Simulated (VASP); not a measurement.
A run of VASP 6.6.1:

File INCAR:

```
PREC = Accurate
ENCUT = 500
EDIFF = 1E-6
ISMEAR = 0
SIGMA = 0.1
LREAL = F
LASPH = T
NELM = 200
ALGO = Normal
ISIF = 2
LWAVE = F
LCHARG = F
ISPIN = 2
MAGMOM = 1.5 1.5 1.5 0
LORBIT = 11
LMAXMIX = 4
GGA = PS
NBANDS = 38
GGA_COMPAT = F
```

The input KPOINTS:

```
regular mesh
0
Gamma
  7 7 7
```

File POSCAR:

```
V3Ru
1.0
    0.0000000000      2.9766800000      2.9766800000
    2.9766800000      0.0000000000      2.9766800000
    2.9766800000      2.9766800000      0.0000000000
V Ru
3 1
Direct
    0.2500000000      0.2500000000      0.2500000000
    0.7500000000      0.7500000000      0.7500000000
    0.5000000000      0.5000000000      0.5000000000
    0.0000000000      0.0000000000      0.0000000000
```

Potentials or basis: VASP PAW PBE potentials, release 64 (V_sv, Ru_pv).

The run is started by

```sh
$ cat potpaw_PBE.64/V_sv/POTCAR potpaw_PBE.64/Ru_pv/POTCAR > POTCAR
$ mpirun -np 1 vasp_std > vasp.out
```

Hardware: 1 thread of Intel(R) Xeon(R) Processor (Emerald Rapids), with other jobs on the host.

Question: How long does it take, and how much memory?

Answer: Run time: 74 s on 1 thread of Intel(R) Xeon(R) Processor (Emerald Rapids), on a shared host, peak memory 0.23 GiB. Counts: scf iterations 16, k points 20.
